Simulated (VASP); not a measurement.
# HO16 (a cell with a defect) in VASP: a series of runs, part 2 of 2

VASP 6.6.1.

## (3) Single point, PBE, collinear spin

INCAR

```
PREC     = Accurate       # precision mode
ENCUT    = 520            # plane-wave cutoff, eV
EDIFF    = 1E-6           # SCF threshold, eV
ISMEAR   = -1             # smearing method
SIGMA    = 0.02           # smearing width, eV
LREAL    = Auto         
LASPH    = True           # aspherical terms in the spheres
NELM     = 150            # most SCF steps
ALGO     = Normal         # electronic algorithm
ISIF     = 2              # what is computed and relaxed
LWAVE    = False          # write WAVECAR
LCHARG   = False          # write CHGCAR
ISPIN    = 2              # spin polarisation
MAGMOM   = 0.11 0 0 -0.33 0 -0.53 -0.09 0 0 0 -0.54 0 -0.38 0 0 0.12 0 # initial moments
LORBIT   = 11             # projections on sites
GGA      = PE             # functional
NBANDS   = 66             # bands
```

KPOINTS

```
regular mesh
0
Gamma
  2 2 2
```

POSCAR

```
HO16
1.0
    2.8260000000      1.6315920000      6.7733330000
   -2.8260000000      1.6315920000      6.7733330000
    0.0000000000     -3.2631840000      6.7733330000
O H
16 1
Direct
    0.0355217918      0.2051608576     -0.1292308723
    0.5418356100      0.2554944918      0.6048746916
    0.0414695846      0.0660980347      0.4875013076
    0.5358569194      0.3633162258      1.0419834463
   -0.0625869321      0.7491257360     -0.0548999933
    0.4573176851      0.8764613511      0.5268116065
    0.0378544919      0.5486471317      0.5218005963
    0.4613781027      0.9519301197      1.0094871724
    0.5228037368      0.0043323992      0.0781050356
    0.9784123672      0.5019084748      0.4317806300
    0.5558522499     -0.0760656553      0.5592439683
    0.9267861989      0.6697444437      0.8620373918
    0.5754728439      0.4237743301      0.1208217787
    0.9725750640      0.9691780364      0.4776466250
    0.5946104015      0.3653464241      0.6165934489
    0.9479378776      1.1118444593      0.8805278472
    0.1552356122      0.3806071621      0.3365047095
```

Potentials or basis: VASP PAW PBE potentials, release 64 (O, H).

The run is started by

```sh
cat potpaw_PBE.64/O/POTCAR potpaw_PBE.64/H/POTCAR > POTCAR
mpirun -np 1 vasp_std > vasp.out
```

OUTCAR:

```text
PREC = Accurate
   ENCUT = 520
   EDIFF = 1E-6
   ISMEAR = -1
   LREAL = Auto
   LASPH = True
   NELM = 150
   ISIF = 2
   ISPIN = 2
   LORBIT = 11
   GGA = PE

 ion  position               nearest neighbor table
   1  0.036  0.205  0.871-  16 1.20   7 1.96
   2  0.542  0.255  0.605-  15 1.21
   3  0.041  0.066  0.488-  14 1.22
   4  0.536  0.363  0.042-  13 1.22
   5  0.937  0.749  0.945-  12 1.19
   6  0.457  0.876  0.527-  11 1.22
   7  0.038  0.549  0.522-  10 1.33   1 1.96
   8  0.461  0.952  0.009-   9 1.24
   9  0.523  0.004  0.078-   8 1.24
  10  0.978  0.502  0.432-  17 0.97   7 1.33
  11  0.556  0.924  0.559-   6 1.22
  12  0.927  0.670  0.862-   5 1.19
  13  0.575  0.424  0.121-   4 1.22
  14  0.973  0.969  0.478-   3 1.22
  15  0.595  0.365  0.617-   2 1.21
  16  0.948  0.112  0.881-   1 1.20
  17  0.155  0.381  0.337-  10 0.97

  LATTYP: Found a trigonal (rhomboedric) cell.
 ALAT       =     7.5184046435
 COS(alpha) =     0.7174320055

  Lattice vectors:

 A1 = (   2.8260000000,   1.6315920000,   6.7733330000)
 A2 = (  -2.8260000000,   1.6315920000,   6.7733330000)
 A3 = (   0.0000000000,  -3.2631840000,   6.7733330000)

Analysis of symmetry for initial positions (statically):
=====================================================================
 Subroutine PRICEL returns:
 Original cell was already a primitive cell.

 Routine SETGRP: Setting up the symmetry group for a
 trigonal (rhombohedral) supercell.

 Subroutine GETGRP returns: Found  1 space group operations
 (whereof  1 operations were pure point group operations)
 out of a pool of 12 trial point group operations.

The static configuration has the point symmetry C_1 .

Analysis of symmetry for dynamics (positions and initial velocities):
=====================================================================
 Subroutine PRICEL returns:
 Original cell was already a primitive cell.

 Routine SETGRP: Setting up the symmetry group for a
 trigonal (rhombohedral) supercell.

 Subroutine GETGRP returns: Found  1 space group operations
 (whereof  1 operations were pure point group operations)
 out of a pool of 12 trial point group operations.

The dynamic configuration has the point symmetry C_1 .

Analysis of structural, dynamic, and magnetic symmetry:
=====================================================================
 Subroutine PRICEL returns:
 Original cell was already a primitive cell.

 Routine SETGRP: Setting up the symmetry group for a
 trigonal (rhombohedral) supercell.

 Subroutine GETGRP returns: Found  1 space group operations
 (whereof  1 operations were pure point group operations)
 out of a pool of 12 trial point group operations.

The overall configuration has the point symmetry C_1 .

 Subroutine INISYM returns: Found  1 space group operations
 (whereof  1 operations are pure point group operations),
 and found     1 'primitive' translations

----------------------------------------------------------------------------------------

                                     Primitive cell

  volume of cell :     187.3861

  direct lattice vectors                    reciprocal lattice vectors
     2.826000000  1.631592000  6.773333000     0.176928521  0.102149720  0.049212601
[... 110 lines left out ...]
   NELECT =      97.0000    total number of electrons
   NUPDOWN=      -1.0000    fix difference up-down
   EMIN   =  10.00;   EMAX   =-10.00  energy-range for DOS
   EFERMI =   0.00;   METHOD = LEGACY
   ISMEAR =    -1;   SIGMA  =   0.02  broadening in eV -4-tet -1-fermi 0-gaus
   EFERMI_NEDOS =   21; number of points for ismear=-14 and -15
   IALGO  =     38    algorithm
   IMIX   =      4    mixing-type and parameters
     AMIX     =   0.40;   BMIX     =  1.00
     AMIX_MAG =   1.60;   BMIX_MAG =  1.00
  volume/ion in A,a.u.               =      11.02        74.38
  Fermi-wavevector in a.u.,A,eV,Ry     =   1.314477  2.484001 23.508818  1.727849
  Thomas-Fermi vector in A             =   2.444727
   LORBIT       =     11    0 simple, 1 ext, 2 COOP (PROOUT), +10 PAW based schemes
   GGA     = PE    functional components
   LHFCALC =     F    Hartree Fock is set to
   AEXX    =    0.0000 exact exchange contribution
   IVDW    =     0    specifies the selected vdW correction
   LEPSILON=     F    determine dielectric tensor
   LRPA    =     F    only Hartree local field effects (RPA)
 spin polarized calculation
  energy-cutoff  :      520.00
  volume of cell :      187.39
 maximum number of plane-waves:      5077
 NGX is ok and might be reduce to    56

 number of electron      97.0000003 magnetization      -2.9999864

 Free energy of the ion-electron system (eV)
  ---------------------------------------------------
  ext. energy  EPLUGINS =         0.00000000
  ---------------------------------------------------
  free energy    TOTEN  =       -81.19718943 eV

  energy without entropy =      -81.19718943  energy(sigma->0) =      -81.19718943

 E-fermi :   0.6511     XC(G=0):  -9.1918

 val. band max:        0.2655922798   @ k =   0.0000   0.5000   0.0000
 cond. band min:       1.0297912343   @ k =   0.0000   0.5000   0.5000
 fundamental gap:      0.7641989546
 Fermi energy:         0.6510753936

 spin component 1

 k-point     1 :       0.0000    0.0000    0.0000
  band No.  band energies     occupation
      1     -27.4365      1.00000
      2     -27.0082      1.00000
      3     -26.5985      1.00000
      4     -26.1306      1.00000
      5     -25.6723      1.00000
      6     -25.6109      1.00000
[... 493 lines left out ...]
     59       8.4553      0.00000
     60       9.2270      0.00000
 Fermi energy:         0.6510753936

 spin component 2

 k-point     1 :       0.0000    0.0000    0.0000
  band No.  band energies     occupation
      1     -27.4663      1.00000
      2     -27.0039      1.00000
      3     -26.6887      1.00000
      4     -26.2166      1.00000
      5     -26.1765      1.00000
      6     -26.0839      1.00000
[... 493 lines left out ...]
     59       8.3080      0.00000
     60       9.1634      0.00000
 [bands above 60 left out]

------------------------ aborting loop because EDIFF is reached ----------------------------------------

  FORCE on cell =-STRESS in cart. coord.  units (eV):
  Direction    XX          YY          ZZ          XY          YZ          ZX
  --------------------------------------------------------------------------------------
  -------------------------------------------------------------------------------------
  Total        7.2081757      5.4682834     18.7511340      1.1168211      0.9664218     -2.4425573
  in kB       61.6309053     46.7545838    160.3248040      9.5489754      8.2630406    -20.8842043
  external PRESSURE =      89.5700977 kB  Pullay stress =       0.0000000 kB

 VOLUME and BASIS-vectors are now :
 -----------------------------------------------------------------------------
  energy-cutoff  :      520.00
  volume of cell :      187.39
      direct lattice vectors                 reciprocal lattice vectors
     2.826000000  1.631592000  6.773333000     0.176928521  0.102149720  0.049212601
    -2.826000000  1.631592000  6.773333000    -0.176928521  0.102149720  0.049212601
     0.000000000 -3.263184000  6.773333000     0.000000000 -0.204299441  0.049212601

 POSITION                                       TOTAL-FORCE (eV/Angst)
 -----------------------------------------------------------------------------------
     -0.47940     -2.44878      7.52823        -0.278899     -0.027211      1.978071
      0.80920     -0.67290      9.49760         0.045244     -0.044283     -1.168447
     -0.06960     -1.41530      4.03060        -1.086273      0.057094      0.890871
      0.48760      1.33008      6.37477        -0.142700     -0.228977     -1.218204
      0.53210     -0.33229     17.82497        -0.107640      0.269218      2.259980
     -1.18450      0.45710     12.60240         0.044284     -0.372023     -0.368224
[... 9 lines left out ...]
      2.36280     -1.14419     13.14237         0.196280      0.338944     -1.490612
     -0.63690     -0.22380      5.90870         0.925149      0.594174     -0.234952
 -----------------------------------------------------------------------------------
    total drift:                                0.003926     -0.001053      0.004799

  FREE ENERGIE OF THE ION-ELECTRON SYSTEM (eV)
  ---------------------------------------------------
  free  energy   TOTEN  =       -81.1971894278 eV

  energy  without entropy=      -81.1971894271  energy(sigma->0) =      -81.19718943

 total charge

# of ion       s       p       d       tot
------------------------------------------
    1        1.628   3.293   0.000   4.922
    2        1.629   3.285   0.000   4.914
    3        1.621   3.328   0.000   4.949
    4        1.619   3.321   0.000   4.940
    5        1.627   3.328   0.000   4.955
    6        1.617   3.305   0.000   4.922
[... 9 lines left out ...]
   16        1.627   3.324   0.000   4.952
   17        0.622   0.127   0.000   0.749
--------------------------------------------------
tot         26.566  53.082   0.000  79.648

 magnetization (x)

# of ion       s       p       d       tot
------------------------------------------
    1        0.001   0.169   0.000   0.170
    2       -0.001  -0.096   0.000  -0.098
    3       -0.000   0.058   0.000   0.058
    4       -0.005  -0.492   0.000  -0.497
    5       -0.000  -0.043   0.000  -0.044
    6       -0.009  -0.741   0.000  -0.750
[... 9 lines left out ...]
   16        0.001   0.186   0.000   0.187
   17        0.000  -0.002   0.000  -0.002
--------------------------------------------------
tot         -0.037  -2.430   0.000  -2.468
```

Wall time 18 min (1 thread of Intel Xeon 8259CL, shared host); peak memory 0.6 GiB.

Results:

| Item | Value |
| --- | --- |
| Free energy | -81.1972 eV |
| Pressure | 9.0 GPa |
| Largest force | 3.149 eV/Å |
| Band gap on the k mesh | 0.76 eV |
| Net moment | -3.00 μB per cell |
| Site moments | O +0.17, -0.10, +0.06, -0.50, -0.04, -0.75, -0.14, -0.05, -0.78, -0.57, +0.19 (each value once); H -0.00 μB |
| Valence electrons inside the program's atomic spheres | O 4.92, 4.91, 4.95, 4.94, 4.96, 4.85, 4.90, 5.05, 4.93 (each value once); H 0.75 |

Forces in eV/Å, atoms in the order of the input:
```
O   -0.279 -0.027  1.978
O    0.045 -0.044 -1.168
O   -1.086  0.057  0.891
O   -0.143 -0.229 -1.218
O   -0.108  0.269  2.260
O    0.044 -0.372 -0.368
O    0.681 -0.115 -0.053
O    0.399  0.222  0.103
O   -0.279  0.367 -0.363
O   -0.877 -0.522  0.090
O   -0.144 -0.094  0.722
O    0.485 -0.757 -3.018
O   -0.384  0.398  1.673
O    0.412  0.039 -1.004
O    0.113 -0.125  1.202
O    0.196  0.339 -1.491
H    0.925  0.594 -0.235
```

Caveat: the k points lie up to 0.66 Å⁻¹ apart; the standard files for N, O and F lose accuracy on very short bonds.

## (4) Single point, PBE, collinear spin

INCAR

```
SYSTEM = HO16
PREC = Accurate ; ENCUT = 520
EDIFF = 1E-6 ; ISMEAR = -1
SIGMA = 0.02 ; LREAL = Auto
LASPH = .True. ; NELM = 150
ALGO = Normal ; ISIF = 2
LWAVE = .False. ; LCHARG = .False.
ISPIN = 2 ; MAGMOM = 0.11 0 0 -0.33 0 -0.53 -0.09 0 0 0 -0.54 0 -0.38 0 0 0.12 0
LORBIT = 11 ; GGA = PE
NBANDS = 66
```

KPOINTS

```
Automatic mesh
0
Gamma
  2 2 2
  0 0 0
```

POSCAR

```
HO16
1.0
    2.8260000000      1.6315920000      6.7733330000
   -2.8260000000      1.6315920000      6.7733330000
    0.0000000000     -3.2631840000      6.7733330000
O H
16 1
Direct
    0.0352058101      0.2082419035     -0.1314644403
    0.5536338451      0.2442566334      0.6092306537
    0.0357461501      0.0756612244      0.4885631276
    0.5366680755      0.3638089106      1.0428498812
   -0.0727018714      0.7420893529     -0.0320646155
    0.4530800972      0.8863426592      0.5205625714
    0.0312944729      0.5550736661      0.5211516006
    0.4640587301      0.9494090486      1.0090766319
    0.5166944936     -0.0020245439      0.0826283080
    0.9599697629      0.5193823603      0.4322769079
    0.5467201738     -0.0786159904      0.5683574818
    0.9214782706      0.6591994313      0.8758381670
    0.5813440608      0.4111388237      0.1321185488
    0.9947953019      0.9644697535      0.4689043555
    0.6034112364      0.3645931189      0.6114543838
    0.9537508256      1.1204528780      0.8625484095
    0.1419668461      0.4405868037      0.2947397004
```

The run is started by

```sh
cat potpaw_PBE.64/O/POTCAR potpaw_PBE.64/H/POTCAR > POTCAR
mpirun -np 1 vasp_std > vasp.out
```

Wall time 40 min (1 thread of Intel Xeon 8259CL, shared host); peak memory 0.62 GiB.

It converged, with:

```yaml
Free_energy: -81.0669 eV
Pressure: 8.9 GPa
Largest_force: 3.350 eV/Å
Band_gap_on_the_k_mesh: 0.71 eV
Net_moment: -3.00 μB per cell
Site_moments: O +0.17, +0.04, -0.07, -0.51, +0.06, -0.75, -0.12, -0.05, -0.04, -0.77, -0.58, +0.19 (each value once); H -0.00 μB
Valence_electrons_inside_the_program's_atomic_spheres: O 4.91, 4.92, 4.97, 4.89, 4.95, 4.85, 4.96, 4.98, 5.03, 4.94, 4.88, 4.90, 4.93 (each value once); H 0.72
```

Forces on the atoms (eV/Å):
```
O   -0.110  0.234  0.886
O   -0.420  0.121 -1.909
O   -0.666  0.356  2.441
O   -0.380 -0.376 -0.165
O    0.382  0.715 -1.251
O   -0.130 -0.448 -1.432
O    0.184 -0.141  0.308
O    0.285  0.638 -3.143
O   -0.332 -0.053  3.333
O    0.358 -0.006  0.315
O   -0.058 -0.124  1.909
O    0.001 -0.424  0.519
O   -0.236  0.511  0.391
O    0.198 -0.893 -2.244
O    0.479 -0.375  1.018
O    0.088  0.097 -0.631
H    0.357  0.166 -0.347
```

Stress tensor (GPa, compression positive):
```
 6.16  1.18 -0.66
 1.18  3.60  1.26
-0.66  1.26 16.94
```

Levels at points of the mesh, in eV from the valence-band top:
Spin up:
| k point | band 44 | band 45 | band 46 | band 47 | band 48 | band 49 | band 50 | band 51 |
| --- | --- | --- | --- | --- | --- | --- | --- | --- |
| (0.00, 0.00, 0.00) | -1.19 | -0.76 | -0.56 | -0.31 | 0.78 | 1.11 | 1.17 | 1.32 |
| (0.50, 0.00, 0.00) | -1.13 | -1.00 | -0.89 | -0.50 | 0.74 | 0.86 | 1.07 | 1.32 |
| (0.00, 0.50, 0.00) | -1.14 | -0.72 | -0.57 | -0.41 | 0.79 | 0.97 | 1.15 | 1.28 |
| (0.00, 0.00, 0.50) | -1.09 | -1.03 | -0.77 | -0.57 | 0.72 | 1.03 | 1.09 | 1.34 |
| (0.50, 0.50, 0.00) | -1.15 | -1.02 | -0.92 | -0.57 | 0.77 | 0.98 | 1.06 | 1.34 |
| (0.50, 0.00, 0.50) | -1.13 | -0.72 | -0.68 | -0.32 | 0.84 | 0.97 | 1.08 | 1.28 |
| (0.00, 0.50, 0.50) | -1.06 | -0.99 | -0.90 | -0.68 | 0.71 | 0.89 | 1.03 | 1.31 |
| (0.50, 0.50, 0.50) | -1.30 | -0.79 | -0.55 | -0.35 | 0.77 | 1.07 | 1.21 | 1.32 |
Spin down:
| k point | band 46 | band 47 | band 48 | band 49 | band 50 | band 51 | band 52 | band 53 | band 54 | band 55 |
| --- | --- | --- | --- | --- | --- | --- | --- | --- | --- | --- |
| (0.00, 0.00, 0.00) | -0.76 | -0.69 | -0.35 | -0.30 | -0.08 | 1.02 | 1.23 | 1.34 | 1.49 | 1.56 |
| (0.50, 0.00, 0.00) | -1.02 | -0.78 | -0.64 | -0.40 | -0.21 | 0.87 | 1.10 | 1.44 | 1.47 | 1.65 |
| (0.00, 0.50, 0.00) | -0.84 | -0.72 | -0.50 | -0.46 | 0.00 | 0.81 | 1.17 | 1.26 | 1.38 | 1.47 |
| (0.00, 0.00, 0.50) | -0.97 | -0.83 | -0.70 | -0.36 | -0.06 | 0.77 | 1.14 | 1.34 | 1.45 | 1.51 |
| (0.50, 0.50, 0.00) | -1.11 | -0.81 | -0.62 | -0.39 | -0.04 | 0.77 | 1.13 | 1.36 | 1.45 | 1.52 |
| (0.50, 0.00, 0.50) | -0.85 | -0.75 | -0.50 | -0.37 | -0.01 | 0.83 | 1.14 | 1.26 | 1.41 | 1.47 |
| (0.00, 0.50, 0.50) | -1.02 | -0.91 | -0.82 | -0.33 | -0.17 | 0.87 | 1.09 | 1.45 | 1.51 | 1.56 |
| (0.50, 0.50, 0.50) | -0.83 | -0.55 | -0.48 | -0.30 | -0.07 | 1.05 | 1.23 | 1.34 | 1.48 | 1.56 |

Caveat: the k points lie up to 0.66 Å⁻¹ apart; the standard files for N, O and F lose accuracy on very short bonds.

## (5) Summary

| cell | gap on the mesh (eV) | pressure (GPa) | moment (μB) | largest force (eV/Å) |
| --- | --- | --- | --- | --- |
| as given, atomic positions A | 0.79 | 8.3 | 3.00 | 2.48 |
| as given, atomic positions B | 0.76 | 9.0 | 3.00 | 3.15 |
| as given, atomic positions C | 0.71 | 8.9 | 3.00 | 3.35 |

Alike in all rows: task single point; level PBE; potentials or basis VASP PAW PBE potentials, release 64 (O, H); spin collinear; k mesh 2 × 2 × 2; cutoff (eV) 520; smearing fermi-dirac 0.02 eV.

Caveats: all runs use coarse meshes; the standard files for N, O and F lose accuracy on very short bonds.

Total energies depend on the potentials used, so only differences within one code and one set of settings carry meaning.
